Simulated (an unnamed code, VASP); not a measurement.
## BAs: VASP beside the unnamed code

```
B As
1.0
     0.00000    2.38965    2.35179
     2.38965    0.00000    2.35179
     2.38965    2.38965    0.00000
B As
1 1
Direct
  0.00000 0.00000 0.00000
  0.25000 0.25000 0.25000
```

Change from the starting cell: strained cell.

Alike in both runs: functional LDA; k mesh 8 × 8 × 8; occupations gaussian, width 0.02 eV; no spin polarisation.

The unnamed code relaxed the structure, and its values are those at the end. VASP's run is a single point on that final structure, the one shown.

|  | VASP | unnamed code |
| --- | --- | --- |
| version | VASP 6.6.1 | unnamed code |
| potentials or method | VASP PAW LDA potentials, release 64 (B, As) | scalar-relativistic, plane waves, PAW |
| plane-wave cutoff (eV) | 500 | 420 |
| valence electrons in the cell | 8 | 18 |

The unnamed code gave:

- gap on the k mesh at the Fermi level (eV): 0.89
- least direct gap on the mesh (eV): 3.10
- pressure (GPa): -2.0

Question: Which values does VASP return?

Answer: gap on the k mesh at the Fermi level (eV): 0.88; least direct gap on the mesh (eV): 3.10; pressure (GPa): -1.1.

The unnamed code warns that its potentials were made for another functional, while VASP's fit it. LDA's correlation is that of Perdew and Zunger in VASP and of Perdew and Wang (1992) in the unnamed code. VASP's potentials hold 8 valence electrons a cell and the unnamed code's 18, so a difference there can come from the potentials and not from the codes. The unnamed code's warnings: stress scf threshold loose.

Run times:

- unnamed code: 0.77 s of wall time on 4 threads of an AMD EPYC 7R13 (Zen 3), started by `dft run input.yaml --threads 4 --pin off --max-ram 10240MiB --backend cpu --events-out ev --progress --plain --runs-dir out`.

Each run was timed once on a shared host, so it is rough. The unnamed code's time covers its whole relaxation. The unnamed code was a development build.
